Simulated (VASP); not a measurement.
A run of VASP 6.6.1:

Contents of INCAR:

```
PREC = Accurate
ENCUT = 520
EDIFF = 1E-6
ISMEAR = -1
SIGMA = 0.05
LREAL = False
LASPH = True
NELM = 100
ALGO = Normal
ISIF = 2
LWAVE = False
LCHARG = True
GGA = PE
LELF = True
LVHAR = True
NBANDS = 8
```

Contents of KPOINTS:

```
Automatic mesh
0
Gamma
  15 15 15
```

Contents of POSCAR:

```
Al
1.0
    2.7654271018      0.0000000000      0.0000000000
    0.0000000000      2.7654271018      0.0000000000
    0.0000000000      0.0000000000      2.7654271018
Al
1
Direct
    0.0000000000      0.0000000000      0.0000000000
```

Potentials or basis: VASP PAW PBE potentials, release 64 (Al).

The run is started by

```bash
$ cat potpaw_PBE.64/Al/POTCAR > POTCAR
$ mpirun -np 1 vasp_std > vasp.out
```

Hardware: 1 thread of Intel(R) Xeon(R) 6975P-C (Granite Rapids), on a shared host.

Task: Estimate the wall time of this run.

Result: It took 4.6 s on 1 thread of Intel(R) Xeon(R) 6975P-C (Granite Rapids), on a shared host, peak memory 0.14 GiB. Counts: scf iterations 9, k points 120.
